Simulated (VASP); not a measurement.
B3As5:

```
B As
1.0
     3.36456    1.94253    4.32558
    -3.36456    1.94253    4.32558
     0.00000   -3.88506    4.32558
B As
3 5
Direct
  0.44523 0.13725 0.44523
  0.44523 0.44523 0.13725
  0.13725 0.44523 0.44523
  0.19461 0.82766 0.19461
  0.19461 0.19461 0.82766
  0.82766 0.19461 0.19461
  0.26046 0.26046 0.26046
  0.50922 0.50922 0.50922
```

The cell was generated, and may not be a known phase.

```yaml
Program: VASP 6.6.1
Task: relaxation of cell and atoms
Functional: PBE
Potentials_or_basis: VASP PAW PBE potentials, release 64 (B, As)
Cutoff: 500 eV
k_mesh: 3 × 3 × 3
Occupations: gaussian, width 0.2 eV
Spin: no spin polarisation
```

At the start: pressure 25.0 GPa; volume 21.20 Å³/atom.

Q: How do energy, volume and symmetry change on relaxing?

A: Over 30 steps the energy falls by 1423.1 meV/atom and the volume is 37.16 Å³/atom (+75.3 %); space group R3m (No. 160, to 0.1 Å) before and after.

The path:
| step | energy change (eV) | largest force (eV/Å) | pressure (GPa) | volume (Å³) |
| --- | --- | --- | --- | --- |
| 1 | 0.0000 | 27.9913 | 24.95 | 169.63 |
| 2 | -2.9501 | 4.3104 | -2.20 | 263.72 |
| 3 | -3.2731 | 4.2641 | -2.41 | 257.18 |
| 4 | -3.5909 | 4.2143 | -2.62 | 251.01 |
| 5 | -6.4961 | 4.8810 | -4.18 | 207.75 |
| 6 | -7.8683 | 3.9558 | -1.23 | 188.07 |
| 7 | -7.7793 | 4.2389 | 2.13 | 181.02 |
| 8 | -7.9049 | 4.0310 | -0.41 | 185.91 |
| 9 | -7.9071 | 4.0555 | -0.13 | 185.26 |
| 10 | -9.5209 | 0.9744 | 1.93 | 187.43 |
| 11 | -9.6120 | 0.6854 | 3.61 | 188.06 |
| 12 | -9.8817 | 0.7764 | 0.62 | 201.53 |
| 13 | -9.9937 | 1.0930 | -2.20 | 220.43 |
| 14 | -10.1598 | 1.1131 | -1.76 | 225.32 |
| 15 | -10.6462 | 1.1532 | -0.17 | 240.37 |
| 16 | -10.4410 | 7.2167 | 4.64 | 272.29 |
| 17 | -10.8416 | 2.0673 | 1.43 | 250.99 |
| 18 | -10.8524 | 2.9654 | 2.06 | 255.52 |
| 19 | -10.9482 | 3.0122 | 2.09 | 261.70 |
| 20 | -11.0701 | 3.2287 | 2.34 | 280.74 |
| 21 | -11.2322 | 1.6424 | 1.27 | 285.91 |
| 22 | -11.3198 | 0.4040 | -0.16 | 294.20 |
| 23 | -11.3198 | 0.4181 | -0.12 | 293.93 |
| 24 | -11.3297 | 0.3868 | -0.06 | 293.90 |
| 25 | -11.3525 | 0.3109 | 0.15 | 293.81 |
| 26 | -11.3680 | 0.2941 | 0.57 | 293.62 |
| 27 | -11.3784 | 0.1960 | 0.34 | 295.10 |
| 28 | -11.3843 | 0.1136 | 0.00 | 297.48 |
| 29 | -11.3843 | 0.1183 | 0.01 | 297.35 |
| 30 | -11.3849 | 0.0547 | 0.04 | 297.32 |

Final structure:
```xyz
8
Lattice="3.8663 2.2322 5.7418 -3.8663 2.2322 5.7418 0.0000 -4.4644 5.7418" Properties=species:S:1:pos:R:3 pbc="T T T"
B     1.0729   -0.6194    6.0285
B     0.0000    1.2389    6.0285
B    -1.0729   -0.6194    6.0285
As   -1.8147    1.0477    7.0137
As    0.0000   -2.0955    7.0137
As    1.8147    1.0477    7.0137
As    0.0000    0.0000    4.3977
As    0.0000    0.0000    8.3979
```

Caveat: the volume moved by over 15 % at a fixed basis, so the end points are rough; the relaxation stopped at a loose force limit of 0.08 eV/Å, so its end isn't a converged minimum.

The PBE cell relaxation behind this (8 atoms in its input) needed 18 min of wall time on one MPI rank of Intel Xeon 8481C. Command: `mpirun -np 1 vasp_std > vasp.out`. The host was shared, so the time is rough.
